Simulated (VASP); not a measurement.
## NdGaO2: single point with PBE

Crystal: NdGaO2.

```
Nd Ga O
1.0
     3.81607    0.00000    0.00000
    -1.90803    3.30481    0.00000
     0.00000    0.00000    5.71952
Nd Ga O
1 1 2
Direct
  0.00000 0.00000 0.50000
  0.00000 0.00000 0.00000
  0.33333 0.66667 0.00000
  0.66667 0.33333 0.00000
```

The cell was generated, and may not be a known phase.

```yaml
Program: VASP 6.6.1
Task: single point
Functional: PBE
Potentials_or_basis: VASP PAW PBE potentials, release 64 (Nd_3, Ga_d, O), 4f in core
Cutoff: 600 eV
k_mesh: 12 × 12 × 8
Occupations: gaussian, width 0.1 eV
Spin: no spin polarisation
```

* Pressure: 0.2 GPa
* Band gap on the k mesh: zero (bands 18 and 19 overlap by 1.52 eV)

Stress tensor (GPa, compression positive):
```
 0.30  0.00  0.00
 0.00  0.30  0.00
 0.00  0.00 -0.13
```

Levels at points of the mesh, in eV from the Fermi level:
```csv
k point,band 16,band 17,band 18,band 19,band 20,band 21
"(0.00, 0.00, 0.00)",-2.29,-2.29,-2.14,-1.17,1.37,1.37
"(0.50, 0.00, 0.00)",-1.53,-1.08,-0.05,0.32,1.48,2.35
"(0.00, 0.00, 0.50)",-2.38,-1.74,-1.68,-1.19,0.89,1.29
"(0.50, 0.00, 0.50)",-1.66,-0.83,-0.08,-0.05,0.43,1.92
```

Run time: 2.7 min on 1 thread of Intel(R) Xeon(R) Platinum 8375C CPU @ 2.90GHz (Ice Lake) (shared host), peak memory 0.36 GiB.

Caveat: spin-orbit coupling is left out, which moves the levels of the heavy elements; the 4f electrons are frozen in the core, so they carry no moment and show no levels; the run has no spin polarisation. Spin polarisation is off, so any magnetic state and its effect on volume and gap are missing.
